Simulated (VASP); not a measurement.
# PtS2 (P-3m1) in VASP: single point with PBE+D3(BJ)

Aim: the single point of PtS2 with PBE+D3(BJ).

Everything below comes from runs of VASP 6.6.1. Logs are shortened: lines on timing, memory, paths and dates and some standing lists are left out, and cuts for length are marked.

### Step 1. The cell of the first run

It takes space group P-3m1 (No. 164, trigonal). The conventional cell has a = 3.543 Å, b = 3.543 Å, c = 5.039 Å, α = 90.00°, β = 90.00°, γ = 120.00°. Within 3.2 Å of Pt (site symmetry -3m) lie 6 S at 2.40 Å. Within 3.3 Å of S (site symmetry 3m) lie 3 Pt at 2.40 Å and 6 S at 3.25 Å.

### Step 2. Single point, PBE+D3(BJ)

The input, INCAR:

```
SYSTEM = PtS2
ALGO = Normal ; EDIFF = 1E-6
ENCUT = 500 ; GGA = PE
GGA_COMPAT = .FALSE. ; ISIF = 2
ISMEAR = 0 ; IVDW = 12
LASPH = .TRUE. ; LCHARG = .FALSE.
LREAL = .FALSE. ; LWAVE = .FALSE.
NBANDS = 18 ; NELM = 120
PREC = Accurate ; SIGMA = 0.1
```

The input, KPOINTS:

```
k-points
0
G
  6 6 4
  0 0 0
```

The input, POSCAR:

```
PtS2
1.0
    3.5431994758      0.0000000000      0.0000000000
   -1.7715997379      3.0685007567      0.0000000000
    0.0000000000      0.0000000000      5.0388000000
Pt S
1 2
Direct
    0.0000000000      0.0000000000      0.0000000000
    0.3333333333      0.6666666667      0.2500000000
    0.6666666667      0.3333333333      0.7500000000
```

Potentials or basis: VASP PAW PBE potentials, release 64 (Pt, S).

Command:

```sh
cat potpaw_PBE.64/Pt/POTCAR potpaw_PBE.64/S/POTCAR > POTCAR
mpirun -np 1 vasp_std > vasp.out
```

OUTCAR:

```text
SYSTEM = PtS2
   EDIFF = 1E-6
   ENCUT = 500
   GGA = PE
   ISIF = 2
   ISMEAR = 0
   IVDW = 12
   LASPH = .TRUE.
   LREAL = .FALSE.
   NELM = 120
   PREC = Accurate
 IVDW          = 12

 ion  position               nearest neighbor table
   1  0.000  0.000  0.000-   2 2.40   3 2.40   2 2.40   3 2.40   3 2.40   2 2.40
   2  0.333  0.667  0.250-   1 2.40   1 2.40   1 2.40
   3  0.667  0.333  0.750-   1 2.40   1 2.40   1 2.40

  LATTYP: Found a hexagonal cell.
 ALAT       =     3.5431994758
 C/A-ratio  =     1.4221045229

  Lattice vectors:

 A1 = (   3.5431994758,   0.0000000000,   0.0000000000)
 A2 = (  -1.7715997379,   3.0685007567,   0.0000000000)
 A3 = (   0.0000000000,   0.0000000000,   5.0388000000)

Analysis of symmetry for initial positions (statically):
=====================================================================
 Subroutine PRICEL returns:
 Original cell was already a primitive cell.

 Routine SETGRP: Setting up the symmetry group for a
 hexagonal supercell.

 Subroutine GETGRP returns: Found 12 space group operations
 (whereof 12 operations were pure point group operations)
 out of a pool of 24 trial point group operations.

The static configuration has the point symmetry D_3d.

Analysis of symmetry for dynamics (positions and initial velocities):
=====================================================================
 Subroutine PRICEL returns:
 Original cell was already a primitive cell.

 Routine SETGRP: Setting up the symmetry group for a
 hexagonal supercell.

 Subroutine GETGRP returns: Found 12 space group operations
 (whereof 12 operations were pure point group operations)
 out of a pool of 24 trial point group operations.

The dynamic configuration has the point symmetry D_3d.

 Subroutine INISYM returns: Found 12 space group operations
 (whereof 12 operations are pure point group operations),
 and found     1 'primitive' translations

----------------------------------------------------------------------------------------

                                     Primitive cell

  volume of cell :      54.7834

  direct lattice vectors                    reciprocal lattice vectors
     3.543199476  0.000000000  0.000000000     0.282230794  0.162946025  0.000000000
    -1.771599738  3.068500757  0.000000000     0.000000000  0.325892049  0.000000000
     0.000000000  0.000000000  5.038800000     0.000000000  0.000000000  0.198459951

  length of vectors
     3.543199476  3.543199476  5.038800000     0.325892049  0.325892049  0.198459951

  position of ions in fractional coordinates (direct lattice)
     0.000000000  0.000000000  0.000000000
     0.333333333  0.666666667  0.250000000
     0.666666667  0.333333333  0.750000000

  ion indices of the primitive-cell ions
   primitive index   ion index
                 1           1
                 2           2
                 3           3

----------------------------------------------------------------------------------------

 KPOINTS: k-points

Automatic generation of k-mesh.
 Grid dimensions read from file:
 generate k-points for:    6    6    4

 Generating k-lattice:

  Cartesian coordinates                     Fractional coordinates (reciprocal lattice)
     0.047038466  0.027157671  0.000000000     0.166666667  0.000000000  0.000000000
     0.000000000  0.054315342  0.000000000     0.000000000  0.166666667  0.000000000
     0.000000000  0.000000000  0.049614988     0.000000000  0.000000000  0.250000000

  Length of vectors
     0.054315342  0.054315342  0.049614988

  Shift w.r.t. Gamma in fractional coordinates (k-lattice)
     0.000000000  0.000000000  0.000000000

 Subroutine IBZKPT returns following result:
 ===========================================

 Found     24 irreducible k-points:

 Following reciprocal coordinates:
            Coordinates               Weight
  0.000000  0.000000  0.000000      1.000000
  0.166667  0.000000  0.000000      6.000000
  0.333333 -0.000000  0.000000      6.000000
  0.500000 -0.000000  0.000000      3.000000
  0.166667  0.166667  0.000000      6.000000
  0.333333  0.166667  0.000000     12.000000
[... 16 lines left out ...]
  0.333333  0.166667  0.500000     12.000000
  0.333333  0.333333  0.500000      2.000000
   k-points           NKPTS =     24   k-points in BZ     NKDIM =     24   number of bands    NBANDS=     18
   number of dos      NEDOS =    301   number of ions     NIONS =      3
   total plane-waves  NPLWV =  31360
   dimension x,y,z NGX =    28 NGY =   28 NGZ =   40
   dimension x,y,z NGXF=    56 NGYF=   56 NGZF=   80
   ions per type =               1   2
   NGX,Y,Z   is equivalent  to a cutoff of  13.14, 13.14, 13.20 a.u.
   NGXF,Y,Z  is equivalent  to a cutoff of  26.28, 26.28, 26.39 a.u.
 SYSTEM =  PtS2
   PREC   = accura    normal or accurate (medium, high low for compatibility)
   ISTART =      0    job   : 0-new  1-cont  2-samecut
   ICHARG =      2    charge: 1-file 2-atom 10-const
   ISPIN  =      1    spin polarized calculation?
   LNONCOLLINEAR =      F non collinear calculations
   LSORBIT =      F    spin-orbit coupling
   LASPH  =      T    aspherical Exc in radial PAW
   ENCUT  =  500.0 eV  36.75 Ry    6.06 a.u.   6.46  6.46  9.19*2*pi/ulx,y,z
   NELM   =    120;   NELMIN=  2; NELMDL= -5     # of ELM steps
   EDIFF  = 0.1E-05   stopping-criterion for ELM
   LREAL  =      F    real-space projection
   EDIFFG = 0.1E-04   stopping-criterion for IOM
   NSW    =      0    number of steps for IOM
   IBRION =     -1    ionic relax: 0-MD 1-quasi-New 2-CG
   NFREE  =      0    steps in history (QN), initial steepest desc. (CG)
   ISIF   =      2    stress and relaxation
   ISYM   =      2    0-nonsym 1-usesym 2-fastsym
   POTIM  = 0.5000    time-step for ionic-motion
   TEBEG  =    0.0;   TEEND  =   0.0 temperature during run
   PSTRESS=    0.0 pullay stress
   NELECT =      22.0000    total number of electrons
   NUPDOWN=      -1.0000    fix difference up-down
   EMIN   =  10.00;   EMAX   =-10.00  energy-range for DOS
   EFERMI =   0.00;   METHOD = LEGACY
   ISMEAR =     0;   SIGMA  =   0.10  broadening in eV -4-tet -1-fermi 0-gaus
   EFERMI_NEDOS =   21; number of points for ismear=-14 and -15
   IALGO  =     38    algorithm
   IMIX   =      4    mixing-type and parameters
     AMIX     =   0.40;   BMIX     =  1.00
     AMIX_MAG =   1.60;   BMIX_MAG =  1.00
  volume/ion in A,a.u.               =      18.26       123.23
  Fermi-wavevector in a.u.,A,eV,Ry     =   1.207812  2.282434 19.848319  1.458810
  Thomas-Fermi vector in A             =   2.343439
   LORBIT       =      0    0 simple, 1 ext, 2 COOP (PROOUT), +10 PAW based schemes
   GGA     = PE    functional components
   LHFCALC =     F    Hartree Fock is set to
   AEXX    =    0.0000 exact exchange contribution
   IVDW    =    12    specifies the selected vdW correction
   LEPSILON=     F    determine dielectric tensor
   LRPA    =     F    only Hartree local field effects (RPA)
 non-spin polarized calculation
 Gauss-broadening in eV      SIGMA  =   0.10
  energy-cutoff  :      500.00
  volume of cell :       54.78
 maximum number of plane-waves:      1411
 NGX is ok and might be reduce to    28

 number of electron      22.0000000 magnetization

 Free energy of the ion-electron system (eV)
  ---------------------------------------------------
  ext. energy  EPLUGINS =         0.00000000
  ---------------------------------------------------
  free energy    TOTEN  =       -15.36135335 eV

  energy without entropy =      -15.36135265  energy(sigma->0) =      -15.36135300

 E-fermi :   7.1288     XC(G=0): -10.6934

 val. band max:        6.8623889309   @ k =   0.0000   0.0000   0.0000
 cond. band min:       7.4205508411   @ k =   0.3333   0.3333   0.0000
 fundamental gap:      0.5581619103
 Fermi energy:         7.1288478417

 k-point     1 :       0.0000    0.0000    0.0000
  band No.  band energies     occupation
      1      -8.3953      2.00000
      2      -5.5744      2.00000
      3      -0.2050      2.00000
      4       0.4189      2.00000
      5       0.4189      2.00000
      6       3.0598      2.00000
[... 10 lines left out ...]
     17      14.8514      0.00000
     18      19.7414      0.00000

 k-point     2 :       0.1667    0.0000    0.0000
  band No.  band energies     occupation
      1      -8.0563      2.00000
      2      -5.7151      2.00000
      3       0.1656      2.00000
      4       0.6192      2.00000
      5       0.6452      2.00000
      6       2.4824      2.00000
[... 10 lines left out ...]
     17      15.7720      0.00000
     18      16.6845      0.00000

 k-point     3 :       0.3333   -0.0000    0.0000
  band No.  band energies     occupation
      1      -7.2075      2.00000
      2      -6.0131      2.00000
      3       0.4162      2.00000
      4       0.9458      2.00000
      5       1.2215      2.00000
      6       1.6298      2.00000
[... 10 lines left out ...]
     17      15.4054      0.00000
     18      16.2930      0.00000

 k-point     4 :       0.5000   -0.0000    0.0000
  band No.  band energies     occupation
      1      -6.4837      2.00000
      2      -6.3384      2.00000
      3      -0.4008      2.00000
      4       1.0188      2.00000
      5       1.6046      2.00000
      6       2.6674      2.00000
[... 375 lines left out ...]
      4       0.6127      2.00000
      5       1.5102      2.00000
      6       2.1053      2.00000
[... 10 lines left out ...]
     17      15.5565      0.00000
     18      16.1654      0.00000

 k-point    23 :       0.3333    0.1667    0.5000
  band No.  band energies     occupation
      1      -6.5280      2.00000
      2      -6.2339      2.00000
      3      -0.1442      2.00000
      4       0.5959      2.00000
      5       1.4243      2.00000
      6       2.2562      2.00000
[... 10 lines left out ...]
     17      15.6728      0.00000
     18      17.1101      0.00000

 k-point    24 :       0.3333    0.3333    0.5000
  band No.  band energies     occupation
      1      -6.2603      2.00000
      2      -6.2603      2.00000
      3       0.5542      2.00000
      4       0.5542      2.00000
      5       0.7892      2.00000
      6       2.4898      2.00000
[... 10 lines left out ...]
     17      14.8177      0.00000
     18      17.4168      0.00000

------------------------ aborting loop because EDIFF is reached ----------------------------------------

 Edisp (eV)   -1.27460

 E8    (eV) :    -0.5108

  FORCE on cell =-STRESS in cart. coord.  units (eV):
  Direction    XX          YY          ZZ          XY          YZ          ZX
  --------------------------------------------------------------------------------------
  -------------------------------------------------------------------------------------
  Total      -0.33937    -0.33937    -1.25998     0.00000     0.00000     0.00000
  in kB      -9.92500    -9.92500   -36.84896     0.00000     0.00000     0.00000
  external pressure =      -18.90 kB  Pullay stress =        0.00 kB

 VOLUME and BASIS-vectors are now :
 -----------------------------------------------------------------------------
  energy-cutoff  :      500.00
  volume of cell :       54.78
      direct lattice vectors                 reciprocal lattice vectors
     3.543199476  0.000000000  0.000000000     0.282230794  0.162946025  0.000000000
    -1.771599738  3.068500757  0.000000000     0.000000000  0.325892049  0.000000000
     0.000000000  0.000000000  5.038800000     0.000000000  0.000000000  0.198459951

 POSITION                                       TOTAL-FORCE (eV/Angst)
 -----------------------------------------------------------------------------------
      0.00000      0.00000      0.00000         0.000000      0.000000      0.000000
     -0.00000      2.04567      1.25970         0.000000     -0.000000     -0.347748
      1.77160      1.02283      3.77910        -0.000000      0.000000      0.347748
 -----------------------------------------------------------------------------------
    total drift:                               -0.000000     -0.000000     -0.000000

  FREE ENERGIE OF THE ION-ELECTRON SYSTEM (eV)
  ---------------------------------------------------
  free  energy   TOTEN  =       -16.6359514754 eV

  energy  without entropy=      -16.6359507815  energy(sigma->0) =      -16.63595113
```

Wall time 19 s (1 thread of Intel Xeon 8481C, shared host); peak memory 0.19 GiB.

What came out:

- Free energy: -16.6360 eV
- Pressure: -1.9 GPa
- Largest force: 0.348 eV/Å
- Band gap on the k mesh: 0.56 eV (least direct gap 1.31 eV)
- Dispersion energy per atom: -0.425 eV

Forces on the atoms (eV/Å):
```
Pt   0.000  0.000  0.000
S    0.000  0.000 -0.348
S    0.000  0.000  0.348
```

Caveat: spin-orbit coupling is left out, which moves the levels of the heavy elements. As with any semilocal functional, this PBE gap is likely too small.
